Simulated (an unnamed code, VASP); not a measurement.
H3WCl4 in VASP and in the unnamed code

```
H W Cl
1.0
     3.92767    2.26764    3.33777
    -3.92767    2.26764    3.33777
     0.00000   -4.53529    3.33777
H W Cl
3 1 4
Direct
  0.81410 0.81410 0.19174
  0.81410 0.19174 0.81410
  0.19174 0.81410 0.81410
  0.95876 0.95876 0.95876
  0.73916 0.73916 0.73916
  0.24609 0.82998 0.24609
  0.82998 0.24609 0.24609
  0.24609 0.24609 0.82998
```

Alike in both runs: functional PBE; k mesh 6 × 6 × 6; occupations gaussian, width 0.1 eV; no spin polarisation.

The unnamed code relaxed the structure, and its values are those at the end. VASP's run is a single point on that final structure, the one shown.

|  | VASP | unnamed code |
| --- | --- | --- |
| version | VASP 6.6.1 | unnamed code |
| potentials or method | VASP PAW PBE potentials, release 64 (H, W_sv, Cl) | scalar-relativistic, plane waves, PAW |
| plane-wave cutoff (eV) | 520 | 420 |
| valence electrons in the cell | 45 | 45 |

The unnamed code gave:

* gap on the k mesh at the Fermi level (eV): none
* pressure (GPa): 0.0
* rms of the force components (eV/Å): 0.002

Estimate VASP's values.

gap on the k mesh at the Fermi level (eV): none; pressure (GPa): -0.1; rms of the force components (eV/Å): 0.005.

A gap of «none» marks a metal or a gap that the smearing closes. The functional is the same, so the differences come from potentials, cutoffs and numerics.

Spin-orbit coupling is off throughout.

How long it took:

- unnamed code: 113 s of wall time on 1 thread of an Intel Xeon Platinum 8375C (Ice Lake), started by `dft run input.yaml --threads 1 --pin off --max-ram 2560MiB --backend cpu --events-out ev --progress --plain --runs-dir out`.

Each run was timed once on a shared host, so it is rough. The unnamed code's time covers its whole relaxation, of 8 steps. The unnamed code was a development build.
